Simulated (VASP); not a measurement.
A run of VASP 6.6.1 is set up as follows.

Contents of POSCAR:

```
Sc2Al
1.0
    4.8745321455      0.0000000000      0.0000000000
   -2.4372660727      4.2214686695      0.0000000000
    0.0000000000      0.0000000000      6.2865902310
Sc Al
4 2
Direct
    0.0000000000      0.0000000000      0.0000000000
    0.0000000000      0.0000000000      0.5000000000
    0.3333333355      0.6666666645      0.7500000000
    0.6666666645      0.3333333355      0.2500000000
    0.3333333320      0.6666666680      0.2500000000
    0.6666666680      0.3333333320      0.7500000000
```

INCAR.step1

```
SYSTEM = Sc2Al
PREC = Accurate
ENCUT = 520
ISMEAR = 0
SIGMA = 0.1
LREAL = .FALSE.
LASPH = .TRUE.
NELM = 60
NBANDS = 34
GGA = PE
ALGO = Normal
EDIFF = 1E-4
LWAVE = .TRUE.
LCHARG = .FALSE.
```

File INCAR.step2:

```
SYSTEM = Sc2Al
PREC = Accurate
ENCUT = 520
EDIFF = 1E-7
ISMEAR = 0
SIGMA = 0.1
LREAL = .FALSE.
LASPH = .TRUE.
NELM = 60
ALGO = Normal
ISIF = 2
LWAVE = .FALSE.
LCHARG = .FALSE.
METAGGA = R2SCAN
LMIXTAU = .TRUE.
NBANDS = 34
ISTART = 1
```

KPOINTS

```
Automatic mesh
0
G
  12 12 6
  0 0 0
```

Potentials or basis: VASP PAW PBE potentials, release 64 (Sc_sv, Al).

Command:

```bash
$ cat potpaw_PBE.64/Sc_sv/POTCAR potpaw_PBE.64/Al/POTCAR > POTCAR
$ cp INCAR.step1 INCAR
$ mpirun -np 1 vasp_std > vasp.out
$ cp INCAR.step2 INCAR
$ mpirun -np 1 vasp_std > vasp.out
```

Task: Predict the band gap on the k mesh.

Result: Zero (bands 25 and 26 overlap by 0.72 eV).

Task: Predict the pressure.

Result: -0.7 GPa.

Stress tensor (GPa, compression positive):
```
 0.20  0.00  0.00
 0.00  0.20  0.00
 0.00  0.00 -2.43
```

Caveat: the cell differs from its parent crystal (uniaxial strain along c: +2.0 %, then relaxed in part); the PAW data sets were made with another functional, which shifts forces and pressure a little.

The r2SCAN single point behind this (6 atoms in its input) took 12 min on one MPI rank of Intel Xeon 6975P-C (Granite Rapids). The host was shared, so the time is rough.
